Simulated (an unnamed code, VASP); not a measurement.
Two plane-wave programs on Se

Contents of INCAR:

```
PREC = Accurate
ENCUT = 600
EDIFF = 1E-6
ISMEAR = -1
SIGMA = 0.03
LREAL = F
LASPH = T
NELM = 100
ALGO = Normal
ISIF = 3
LWAVE = F
LCHARG = F
GGA = PE
IBRION = 2
NSW = 100
EDIFFG = -0.005
```

Contents of KPOINTS:

```
Automatic mesh
0
Gamma
  16 16 16
```

POSCAR

```
Se
1.0
    0.0000000000      1.7717639764      1.7717639764
    1.7717639764      0.0000000000      1.7717639764
    1.7717639764      1.7717639764      0.0000000000
Se
1
Direct
    0.0000000000      0.0000000000      0.0000000000
```

Input for the unnamed code:

```yaml
crystal:
  lattice:
    - [0.0, 1.7717639764, 1.7717639764]
    - [1.7717639764, 0.0, 1.7717639764]
    - [1.7717639764, 1.7717639764, 0.0]
  atoms:
    - { symbol: Se, position: [0.0, 0.0, 0.0] }
kpoints:
  mp_grid: { grid: [16, 16, 16] }
scf:
  occupations: { method: fermi_dirac, width: 0.03 }
hamiltonian:
  xc: pbe
  pseudopotentials: { kind: paw }
output:
  forces: true
  stress: true
relax:
  f_tol: 0.005
  max_steps: 80
  cell: {}
```

Alike in both runs: task relaxation of cell and atoms; functional PBE; k mesh 16 × 16 × 16; occupations fermi-dirac, width 0.03 eV; no spin polarisation.

```csv
,VASP,unnamed code
version,VASP 6.6.1,unnamed code
potentials or method,"VASP PAW PBE potentials, release 64 (Se)","PAW with the unnamed code's default frozen-core files, scalar-relativistic"
plane-wave cutoff (eV),600,420
valence electrons in the cell,6,16
```

```tsv
	VASP	unnamed code	unnamed code less VASP
relaxed volume (Å³/atom)	20.32	20.33	+0.014
relaxed cell length with the largest relative difference (Å)	3.063	3.064	+0.0007
```

VASP's potentials hold 6 valence electrons a cell and the unnamed code's 16, so a difference there can come from the potentials and not from the codes.

Noted on VASP's run: the volume moved by over 15 %.
